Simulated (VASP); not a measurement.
Rh, 1 atom in the cell. It takes space group Fm-3m (No. 225, cubic). The conventional cell has a = 3.830 Å, b = 3.830 Å, c = 3.830 Å, α = 90.00°, β = 90.00°, γ = 90.00°. Within 3.6 Å of Rh (site symmetry m-3m) lie 12 Rh at 2.71 Å. 

| Property | Result |
| --- | --- |
| Program | VASP 6.6.1 |
| Task | single point |
| Functional | PBE |
| Potentials or basis | VASP PAW PBE potentials, release 64 (Rh_pv) |
| Cutoff | 500 eV |
| k mesh | 18 × 18 × 18 |
| Occupations | gaussian, width 0.1 eV |
| Spin | no spin polarisation |
| Dipole correction | no |
| Further INCAR settings | ALGO = Normal; EDIFF = 1e-06; NBANDS = 14 |

Potentials or basis: VASP PAW PBE potentials, release 64 (Rh_pv).

Launch:

```console
$ cat potpaw_PBE.64/Rh_pv/POTCAR > POTCAR
$ mpirun -np 1 vasp_std > vasp.out
```

Hardware: 1 thread of Intel Xeon 8481C, on a shared host.

Question: Estimate the wall time of this run.

Answer: Run time: 40 s on 1 thread of Intel Xeon 8481C, with other jobs on the host, peak memory 0.15 GiB. Counts: scf iterations 11, k points 195.
